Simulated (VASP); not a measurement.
A run of VASP 6.6.1 is set up as follows.

File INCAR:

```
  ALGO = Normal
  EDIFF = 1E-7
  ENCUT = 520
  GGA = PS
  ISIF = 2
  ISMEAR = 1
  LASPH = T
  LCHARG = F
  LREAL = F
  LWAVE = F
  NBANDS = 18
  NELM = 60
  PREC = Accurate
  SIGMA = 0.15
```

The input KPOINTS:

```
k-points
0
Gamma
  6 6 6
```

Contents of POSCAR:

```
YCu
1.0
    3.4164600000     -0.0493500000      0.0163300000
   -0.0493500000      3.4368700000     -0.0201600000
    0.0163300000     -0.0201600000      3.4797300000
Y Cu
1 1
Direct
    0.0068400000      0.0034200000      0.0046600000
    0.5235910708      0.5109567837      0.5095546015
```

Potentials or basis: VASP PAW PBE potentials, release 64 (Y_sv, Cu).

Command:

```sh
$ cat potpaw_PBE.64/Y_sv/POTCAR potpaw_PBE.64/Cu/POTCAR > POTCAR
$ mpirun -np 1 vasp_std > vasp.out
```

Task: What does it give for the largest force?

Result: 0.194 eV/Å.

Task: Predict the pressure.

Result: -1.0 GPa.

Stress tensor (GPa, compression positive):
```
-0.25  0.96 -0.23
 0.96 -0.83  0.40
-0.23  0.40 -1.93
```

Caveat: the PAW data sets were made with another functional, which shifts forces and pressure a little.

The PBEsol single point behind this (2 atoms in its input) took 1.7 min of wall time on one MPI rank of Intel Xeon 6975P-C. The host was shared with other jobs, which can slow a run.
